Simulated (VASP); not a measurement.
# Tb2GeO in VASP: further runs, part 3 of 3

VASP 6.6.1. The steps go on from the part before.

**5. Single point, PBE**

This run uses another cell than the first one, of 19.19 Å³/atom.

INCAR

```
PREC = Accurate ; ENCUT = 600
EDIFF = 1E-6 ; ISMEAR = 0
SIGMA = 0.1 ; LREAL = False
LASPH = True ; NELM = 200
ALGO = Normal ; ISIF = 2
LWAVE = False ; LCHARG = False
GGA = PE ; NBANDS = 27
GGA_COMPAT = False ; LMAXMIX = 6
```

KPOINTS

```
regular mesh
0
Gamma
  6 6 6
```

POSCAR

```
Tb2GeO
1.0
    1.7799768813      1.0276701316      6.9931788780
   -1.7799768813      1.0276701316      6.9931788780
    0.0000000000     -2.0553402632      6.9931788780
Tb Ge O
2 1 1
Direct
    0.7307278693      0.7307278693      0.7307278693
    0.2692721307      0.2692721307      0.2692721307
    0.5000000000      0.5000000000      0.5000000000
    0.0000000000      0.0000000000      0.0000000000
```

Potentials or basis: VASP PAW PBE potentials, release 64 (Tb_3, Ge_d, O), 4f in core.

Launch:

```console
cat potpaw_PBE.64/Tb_3/POTCAR potpaw_PBE.64/Ge_d/POTCAR potpaw_PBE.64/O/POTCAR > POTCAR
mpirun -np 1 vasp_std > vasp.out
```

OUTCAR:

```text
PREC = Accurate
   ENCUT = 600
   EDIFF = 1E-6
   ISMEAR = 0
   LREAL = False
   LASPH = True
   NELM = 200
   ISIF = 2
   GGA = PE

 ion  position               nearest neighbor table
   1  0.731  0.731  0.731-   4 2.46   4 2.46   4 2.46   3 2.98   3 2.98   3 2.98   2 3.38   2 3.38
                             2 3.38
   2  0.269  0.269  0.269-   4 2.46   4 2.46   4 2.46   3 2.98   3 2.98   3 2.98   1 3.38   1 3.38
                             1 3.38
   3  0.500  0.500  0.500-   2 2.98   2 2.98   1 2.98   1 2.98   2 2.98   1 2.98
   4  0.000  0.000  0.000-   1 2.46   1 2.46   2 2.46   2 2.46   1 2.46   2 2.46

  LATTYP: Found a trigonal (rhomboedric) cell.
 ALAT       =     7.2889625062
 COS(alpha) =     0.8807310801

  Lattice vectors:

 A1 = (   1.7799768813,   1.0276701316,   6.9931788780)
 A2 = (  -1.7799768813,   1.0276701316,   6.9931788780)
 A3 = (   0.0000000000,  -2.0553402632,   6.9931788780)

Analysis of symmetry for initial positions (statically):
=====================================================================
 Subroutine PRICEL returns:
 Original cell was already a primitive cell.

 Routine SETGRP: Setting up the symmetry group for a
 trigonal (rhombohedral) supercell.

 Subroutine GETGRP returns: Found 12 space group operations
 (whereof 12 operations were pure point group operations)
 out of a pool of 12 trial point group operations.

The static configuration has the point symmetry D_3d.

Analysis of symmetry for dynamics (positions and initial velocities):
=====================================================================
 Subroutine PRICEL returns:
 Original cell was already a primitive cell.

 Routine SETGRP: Setting up the symmetry group for a
 trigonal (rhombohedral) supercell.

 Subroutine GETGRP returns: Found 12 space group operations
 (whereof 12 operations were pure point group operations)
 out of a pool of 12 trial point group operations.
[... 122 lines left out ...]
   IALGO  =     38    algorithm
   IMIX   =      4    mixing-type and parameters
     AMIX     =   0.40;   BMIX     =  1.00
     AMIX_MAG =   1.60;   BMIX_MAG =  1.00
  volume/ion in A,a.u.               =      19.19       129.49
  Fermi-wavevector in a.u.,A,eV,Ry     =   1.295104  2.447392 22.820981  1.677295
  Thomas-Fermi vector in A             =   2.426645
   LORBIT       =      0    0 simple, 1 ext, 2 COOP (PROOUT), +10 PAW based schemes
   GGA     = PE    functional components
   LHFCALC =     F    Hartree Fock is set to
   AEXX    =    0.0000 exact exchange contribution
   IVDW    =     0    specifies the selected vdW correction
   LEPSILON=     F    determine dielectric tensor
   LRPA    =     F    only Hartree local field effects (RPA)
 non-spin polarized calculation
 Gauss-broadening in eV      SIGMA  =   0.10
  energy-cutoff  :      600.00
  volume of cell :       76.75
 maximum number of plane-waves:      2584
 NGX is ok and might be reduce to    60
   NGX = 29   NGY = 29   NGZ = 29

 number of electron      38.0000003 magnetization

 Free energy of the ion-electron system (eV)
  ---------------------------------------------------
  ext. energy  EPLUGINS =         0.00000000
  ---------------------------------------------------
  free energy    TOTEN  =       -25.36956830 eV

  energy without entropy =      -25.35563887  energy(sigma->0) =      -25.36260359

 E-fermi :   5.4896     XC(G=0): -10.9884

 val. band max:        5.4415888969   @ k =  -0.1667   0.3333   0.1667
 cond. band min:       5.5214914686   @ k =  -0.3333   0.3333   0.1667
 fundamental gap:      0.0799025717
 Fermi energy:         5.4895902602

 k-point     1 :       0.0000    0.0000    0.0000
  band No.  band energies     occupation
      1     -18.8536      2.00000
      2     -18.8536      2.00000
      3     -18.7607      2.00000
      4     -18.7607      2.00000
      5     -18.7198      2.00000
      6     -18.1934      2.00000
[... 709 lines left out ...]
     26      10.4184      0.00000
     27      10.7753      0.00000

 [... further k-points ...]

------------------------ aborting loop because EDIFF is reached ----------------------------------------

  FORCE on cell =-STRESS in cart. coord.  units (eV):
  Direction    XX          YY          ZZ          XY          YZ          ZX
  --------------------------------------------------------------------------------------
  -------------------------------------------------------------------------------------
  Total        0.0068331      0.0068331     -0.2791542      0.0000000     -0.0000000      0.0000000
  in kB        0.1426382      0.1426382     -5.8272111      0.0000000     -0.0000000      0.0000000
  external PRESSURE =      -1.8473116 kB  Pullay stress =       0.0000000 kB

 VOLUME and BASIS-vectors are now :
 -----------------------------------------------------------------------------
  energy-cutoff  :      600.00
  volume of cell :       76.75
      direct lattice vectors                 reciprocal lattice vectors
     1.779976881  1.027670132  6.993178878     0.280902525  0.162179148  0.047665495
    -1.779976881  1.027670132  6.993178878    -0.280902525  0.162179148  0.047665495
     0.000000000 -2.055340263  6.993178878     0.000000000 -0.324358297  0.047665495

 POSITION                                       TOTAL-FORCE (eV/Angst)
 -----------------------------------------------------------------------------------
      0.00000      0.00000     15.33033        -0.000000     -0.000000      0.152541
      0.00000      0.00000      5.64920        -0.000000     -0.000000     -0.152541
      0.00000      0.00000     10.48977         0.000000      0.000000     -0.000000
      0.00000      0.00000      0.00000        -0.000000      0.000000     -0.000000
 -----------------------------------------------------------------------------------
    total drift:                               -0.000000      0.000000      0.000000

  FREE ENERGIE OF THE ION-ELECTRON SYSTEM (eV)
  ---------------------------------------------------
  free  energy   TOTEN  =       -25.3695682974 eV

  energy  without entropy=      -25.3556388750  energy(sigma->0) =      -25.36260359
```

OSZICAR:

```text
N       E                     dE             d eps       ncg     rms          rms(c)
DAV:   1     0.291191488435E+03    0.29119E+03   -0.19436E+04  2010   0.257E+03
DAV:   2     0.184059250363E+02   -0.27279E+03   -0.26320E+03  1728   0.624E+02
DAV:   3    -0.245923416722E+02   -0.42998E+02   -0.41992E+02  2112   0.150E+02
DAV:   4    -0.267802394701E+02   -0.21879E+01   -0.21669E+01  2229   0.351E+01
DAV:   5    -0.268235419105E+02   -0.43302E-01   -0.43249E-01  2210   0.522E+00    0.316E+01
DAV:   6    -0.254692911301E+02    0.13543E+01   -0.73069E+00  2166   0.221E+01    0.235E+01
DAV:   7    -0.254264424898E+02    0.42849E-01   -0.16783E+00  2344   0.790E+00    0.103E+01
DAV:   8    -0.253688726006E+02    0.57570E-01   -0.31018E-01  2315   0.488E+00    0.115E+00
DAV:   9    -0.253700995997E+02   -0.12270E-02   -0.44246E-02  2122   0.131E+00    0.402E-01
DAV:  10    -0.253699525489E+02    0.14705E-03   -0.60317E-03  2384   0.597E-01    0.268E-01
DAV:  11    -0.253695725216E+02    0.38003E-03   -0.22729E-03  2383   0.287E-01    0.550E-02
DAV:  12    -0.253695725966E+02   -0.74986E-07   -0.16509E-04  1923   0.723E-02    0.561E-02
DAV:  13    -0.253695684278E+02    0.41688E-05   -0.45974E-05  2162   0.356E-02    0.861E-03
DAV:  14    -0.253695682974E+02    0.13047E-06   -0.45391E-06  1934   0.165E-02
   1 F= -.25369568E+02 E0= -.25362604E+02  d E =-.139294E-01
```

stdout:

```text
POSCAR found type information on POSCAR TbGeO
 POSCAR found :  3 types and       4 ions
 scaLAPACK will be used
 LDA part: xc-table for (Slater+PW92), standard interpolation
 POSCAR, INCAR and KPOINTS ok, starting setup
 FFT: planning ... GRIDC
 FFT: planning ... GRID_SOFT
 FFT: planning ... GRID
 WAVECAR not read
 entering main loop
```

It took 2.5 min on 1 thread of Intel Xeon 6975P-C (Granite Rapids), shared host; peak memory 0.53 GiB.

Results:

```
Free energy            : -25.3696 eV
Pressure               : -0.2 GPa
Largest force          : 0.153 eV/Å
Band gap on the k mesh : zero (bands 19 and 20 overlap by 1.52 eV)
```

Forces on the atoms (eV/Å):
```
Tb   0.000  0.000  0.153
Tb   0.000  0.000 -0.153
Ge   0.000  0.000  0.000
O    0.000  0.000  0.000
```

Stress tensor (GPa, compression positive):
```
 0.01  0.00  0.00
 0.00  0.01  0.00
 0.00  0.00 -0.58
```

Caveat: spin-orbit coupling is left out, which moves the levels of the heavy elements; the 4f electrons are frozen in the core, so they carry no moment and show no levels; the run has no spin polarisation.

**6. Summary**

| task | cell | k mesh | smearing | gap on the mesh (eV) | pressure (GPa) | largest force (eV/Å) |
| --- | --- | --- | --- | --- | --- | --- |
| single point | a = 4.498, b = 4.498, c = 7.353 Å, angles 106.5, 106.5, 59.9°, 4 atoms, atomic positions A | 4 × 4 × 3 | gaussian 0.15 eV | 0.63 | 0.4 | 0.20 |
| single point | a = 7.289 Å, angles 28.3°, 4 atoms, atomic positions B | 4 × 4 × 4 | gaussian 0.15 eV | none | 0.3 | 0.02 |
| relaxation of cell and atoms | relaxed from a = 6.548 Å, angles 33.0°, 4 atoms, atomic positions C | 4 × 4 × 4 | gaussian 0.15 eV | none | -0.2 | 0.05 |
| single point | a = 7.289 Å, angles 28.3°, 4 atoms, atomic positions B | 6 × 6 × 6 | gaussian 0.1 eV | none | -0.2 | 0.15 |

Alike in all rows: level PBE; potentials or basis VASP PAW PBE potentials, release 64 (Tb_3, Ge_d, O), 4f in core; no spin polarisation; cutoff (eV) 600.

Caveats: some runs use coarse meshes; spin-orbit coupling is left out, which moves the levels of the heavy elements; the 4f electrons are frozen in the core, so they carry no moment and show no levels; the run has no spin polarisation (at least some runs); an odd mesh through Γ misses points on the zone boundary, where band edges can lie (at least some runs); the relaxation stopped at a loose force limit of 0.08 eV/Å, so its end isn't a converged minimum (at least some runs).

Absolute energies hang on the potentials; compare differences alone.
